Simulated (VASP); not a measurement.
Wanted: the native input for a VASP 6.6.1 run.

| Item | Value |
| --- | --- |
| Task | single point |
| Functional | HSE06 |
| Potentials or basis | VASP PAW PBE potentials, release 64 (Pb_d, O) |
| Cutoff | 520 eV |
| k mesh | 5 × 5 × 4 |
| Occupations | gaussian, width 0.05 eV |
| Spin | no spin polarisation |
| Dipole correction | no |
| Grid for exact exchange (PRECFOCK) | Normal |
| Further INCAR settings | ALGO = Normal; EDIFF = 1e-06; NBANDS = 28 |
| Share of exact exchange | 0.25 |
| Screening parameter | 0.2079 1/Å |

PbO:

```
Pb O
1.0
     3.99000    0.00000    0.00000
     0.00000    3.99000    0.00000
     0.00000    0.00000    5.01000
Pb O
2 2
Direct
  0.50000 0.00000 0.76000
  0.00000 0.50000 0.24000
  0.50000 0.50000 0.00000
  0.00000 0.00000 0.00000
```

One way to write it, as run:

POSCAR

```
PbO
1.0
    3.9900000000      0.0000000000      0.0000000000
    0.0000000000      3.9900000000      0.0000000000
    0.0000000000      0.0000000000      5.0100000000
Pb O
2 2
Direct
    0.5000000000      0.0000000000      0.7600000000
    0.0000000000      0.5000000000      0.2400000000
    0.5000000000      0.5000000000      0.0000000000
    0.0000000000      0.0000000000      0.0000000000
```

INCAR.step1

```
SYSTEM = PbO
ALGO = Normal
EDIFF = 1E-5
ENCUT = 520
GGA = PE
GGA_COMPAT = .FALSE.
ISIF = 2
ISMEAR = 0
KPAR = 4
LASPH = .TRUE.
LCHARG = .FALSE.
LREAL = .FALSE.
LWAVE = .TRUE.
NBANDS = 28
NELM = 120
PREC = Accurate
SIGMA = 0.05
```

INCAR.step2

```
SYSTEM = PbO
ALGO = Normal
EDIFF = 1E-6
ENCUT = 520
GGA = PE
GGA_COMPAT = .FALSE.
HFSCREEN = 0.2079
ISIF = 2
ISMEAR = 0
ISTART = 1
KPAR = 4
LASPH = .TRUE.
LCHARG = .FALSE.
LHFCALC = .TRUE.
LREAL = .FALSE.
LWAVE = .FALSE.
NBANDS = 28
NELM = 120
PREC = Accurate
PRECFOCK = Normal
SIGMA = 0.05
```

KPOINTS

```
k-points
0
G
  5 5 4
  0 0 0
```

Potentials or basis: VASP PAW PBE potentials, release 64 (Pb_d, O).

Run with:

```bash
$ cat potpaw_PBE.64/Pb_d/POTCAR potpaw_PBE.64/O/POTCAR > POTCAR
$ cp INCAR.step1 INCAR
$ mpirun -np 4 vasp_std > vasp.out
$ cp INCAR.step2 INCAR
$ mpirun -np 4 vasp_std > vasp.out
```

It gave:

```yaml
Pressure: -0.7 GPa
Largest_force: 0.588 eV/Å
Band_gap_on_the_k_mesh: 2.26 eV (least direct gap 3.27 eV)
```

Caveat: the PAW data sets were made with another functional, which shifts forces and pressure a little; spin-orbit coupling is left out, which moves the levels of the heavy elements.

Wall time 33 min on 4 MPI ranks on Intel(R) Xeon(R) Platinum 8175M CPU @ 2.50GHz (Skylake/Cascade Lake), on a shared host, peak memory 0.33 GiB a rank.
